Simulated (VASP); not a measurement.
Write the native input for VASP 6.6.1 that does the following.

| Quantity | Value |
| --- | --- |
| Task | single point |
| Functional | LDA |
| Potentials or basis | VASP PAW LDA potentials, release 64 (W_sv) |
| Cutoff | 520 eV |
| k mesh | 22 × 22 × 22 |
| Occupations | gaussian, width 0.15 eV |
| Spin | no spin polarisation |
| Dipole correction | no |
| Further INCAR settings | ALGO = Fast; EDIFF = 1e-06; NBANDS = 13 |

The structure of W lies in POSCAR:

```
W
1.0
    0.0000000000      2.1389263107      1.7408721242
    2.1389263107      0.0000000000      1.7408721242
    2.1389263107      2.1389263107      0.0000000000
W
1
Direct
    0.0000000000      0.0000000000      0.0000000000
```

These files were run (other wordings do the same):

INCAR

```
  PREC = Accurate
  ENCUT = 520
  EDIFF = 1E-6
  ISMEAR = 0
  SIGMA = 0.15
  LREAL = F
  LASPH = T
  NELM = 60
  ALGO = Fast
  ISIF = 2
  LWAVE = F
  LCHARG = T
  GGA = CA
  LELF = T
  LVHAR = T
  NBANDS = 13
```

KPOINTS

```
regular mesh
0
Gamma
  22 22 22
```

Potentials or basis: VASP PAW LDA potentials, release 64 (W_sv).

The run is started by

```sh
$ cat potpaw_LDA.64/W_sv/POTCAR > POTCAR
$ mpirun -np 1 vasp_std > vasp.out
```

Results of the run:

```yaml
Pressure: -6.1 GPa
Band_gap_on_the_k_mesh: zero (bands 7 and 8 overlap by 5.68 eV)
```

Caveat: the stress differs along the axes, from -27 to 4 GPa; spin-orbit coupling is left out, which moves the levels of the heavy elements.

Wall time 94 s on 1 thread of Intel(R) Xeon(R) Platinum 8488C (Sapphire Rapids), on a shared host, peak memory 0.27 GiB.
